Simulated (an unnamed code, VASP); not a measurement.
# Two plane-wave programs on Si5C19

```
C Si
1.0
    -3.84376   -3.84381    0.00012
     0.00000    3.84369    3.84369
    -4.27016    4.27033   -4.27033
C Si
19 5
Cartesian
  -4.0020 0.1649 3.5053
  -5.8643 0.0746 -1.9879
  -3.9119 2.0273 -1.9880
  -4.1186 0.2815 -0.0805
  -2.0668 2.0735 -0.1430
  -2.2622 0.1649 1.7655
  -4.0021 -1.5748 1.7656
  -5.9267 2.0895 -0.1590
  -3.9119 3.9185 -0.0968
  -4.1186 2.0109 1.6490
  -2.0043 4.1252 1.6489
  -4.9936 1.1565 -1.0668
  -2.9614 2.9680 -1.0375
  -3.0881 1.1350 0.7954
  -4.9721 -0.7490 0.7955
  -7.4737 3.6368 -1.7063
  -4.9936 2.9973 0.7740
  -2.9908 5.0002 0.7739
  -4.9721 1.1350 2.6794
  -1.9927 -1.8453 -0.0679
  -4.9324 3.3420 -3.0089
  -7.1789 1.0950 -3.0082
  -4.9324 4.9393 -1.4115
  -3.1871 -0.6499 -1.2634
```

Alike in both runs: functional PBE; k mesh 5 × 5 × 3; occupations gaussian, width 0.1 eV; no spin polarisation.

The unnamed code relaxed the structure, and its values are those at the end. VASP's run is a single point on that final structure, the one shown.

|  | VASP | unnamed code |
| --- | --- | --- |
| version | VASP 6.6.1 | unnamed code |
| potentials or method | VASP PAW PBE potentials, release 64 (C, Si) | scalar-relativistic, plane waves, PAW |
| plane-wave cutoff (eV) | 520 | 420 |
| valence electrons in the cell | 96 | 96 |

|  | VASP | unnamed code | unnamed code less VASP |
| --- | --- | --- | --- |
| gap on the k mesh at the Fermi level (eV) | none | none | - |
| pressure (GPa) | 0.1 | 0.0 | -0.12 |
| rms of the force components (eV/Å) | 0.017 | 0.014 | -0.0035 |

A gap of «none» marks a metal or a gap that the smearing closes. The functional is the same, so the differences come from potentials, cutoffs and numerics.

Time and hardware:

- unnamed code: 91 s of wall time on 4 threads of an Intel Xeon Platinum 8259CL (Skylake/Cascade Lake), started by `dft run input.yaml --threads 4 --pin off --max-ram 9216MiB --backend cpu --events-out ev --progress --plain --runs-dir out`.

Each run was timed once on a host shared with other jobs, which can slow it. The unnamed code's time covers its whole relaxation, of 5 steps. The unnamed code was a development build. These times show the scale of the cost.
